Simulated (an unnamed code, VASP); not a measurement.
# One calculation of Ca2AsF, two programs

```xyz
4
Lattice="1.9621 1.1328 6.6310 -1.9621 1.1328 6.6310 0.0000 -2.2656 6.6310" Properties=species:S:1:pos:R:3 pbc="T T T"
Ca    0.0000    0.0000    4.6012
Ca    0.0000    0.0000   15.2917
As    0.0000    0.0000    9.9465
F     0.0000    0.0000    0.0000
```

Alike in both runs: task relaxation of cell and atoms; functional PBE; k mesh 6 × 6 × 6; occupations gaussian, width 0.1 eV; no spin polarisation.

|  | VASP | unnamed code |
| --- | --- | --- |
| version | VASP 6.6.1 | unnamed code |
| potentials or method | VASP PAW PBE potentials, release 64 (Ca_sv, As, F) | scalar-relativistic, plane waves, PAW |
| plane-wave cutoff (eV) | 600 | 420 |
| valence electrons in the cell | 32 | 42 |

VASP gave:

* gap on the k mesh at the Fermi level, each at its own relaxed structure (eV): 0.81
* relaxed volume (Å³/atom): 22.69
* relaxed length of the cell vector where the two differ most in proportion (Å): 6.464

**Question.** Which values does the unnamed code return?

**Answer.** gap on the k mesh at the Fermi level, each at its own relaxed structure (eV): 0.80; relaxed volume (Å³/atom): 22.62; relaxed length of the cell vector where the two differ most in proportion (Å): 6.497.

VASP's potentials hold 32 valence electrons a cell and the unnamed code's 42, so a difference there can come from the potentials and not from the codes.

How long it took:

|  | VASP | unnamed code |
| --- | --- | --- |
| wall time | not given | 14 s |
| run on | 1 core | 2 threads |
| processor | Intel Xeon 6975P-C (Granite Rapids) | Arm Neoverse V2 |
| launch command | `mpirun -np 1 vasp_std > vasp.out` | `dft run input.yaml --threads 2 --pin off --max-ram 6144MiB --backend cpu --events-out ev --progress --plain --runs-dir out` |

Each time is that of a single run on a host shared with other jobs, which can slow it. The unnamed code's time covers its whole relaxation, of 6 steps. The unnamed code was a development build. These times show the scale of the cost.
